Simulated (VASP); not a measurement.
Set up this calculation in VASP 6.6.1, as the native input.

```yaml
Task: single point
Functional: LDA
Potentials_or_basis: VASP PAW LDA potentials, release 64 (Mo_sv, S)
Cutoff: 520 eV
k_mesh: 8 × 8 × 8
Occupations: gaussian, width 0.01 eV
Spin: no spin polarisation
Dipole_correction: no
Further_INCAR_settings: ALGO = Normal; EDIFF = 1e-06; NBANDS = 20
```

The structure of MoS2 lies in POSCAR:

```
MoS2
1.0
    1.5631445631      0.9024819343      5.9606394881
   -1.5631445631      0.9024819343      5.9606394881
    0.0000000000     -1.8049638686      5.9606394881
Mo S
1 2
Direct
    0.0000832140      0.0000832140      0.0000832140
    0.2466823719      0.2466823719      0.2466823719
    0.4202344141      0.4202344141      0.4202344141
```

This cell differs from its parent crystal: z stretched by -0.5 %, x and y held.

The input as run:

INCAR

```
PREC = Accurate ; ENCUT = 520
EDIFF = 1E-6 ; ISMEAR = 0
SIGMA = 0.01 ; LREAL = False
LASPH = True ; NELM = 80
ALGO = Normal ; ISIF = 2
LWAVE = False ; LCHARG = False
NBANDS = 20
```

KPOINTS

```
regular mesh
0
Gamma
  8 8 8
```

Potentials or basis: VASP PAW LDA potentials, release 64 (Mo_sv, S).

Launch:

```bash
$ cat potpaw_LDA.64/Mo_sv/POTCAR potpaw_LDA.64/S/POTCAR > POTCAR
$ mpirun -np 1 vasp_std > vasp.out
```

It gave:

```
Pressure               : 0.2 GPa
Largest force          : 0.011 eV/Å
Band gap on the k mesh : 0.81 eV (least direct gap 2.11 eV)
```

Caveat: the cell differs from its parent crystal (z stretched by -0.5 %, x and y held).

Run time: 89 s on 1 thread of Intel(R) Xeon(R) 6975P-C (Granite Rapids) (shared host), peak memory 0.28 GiB.
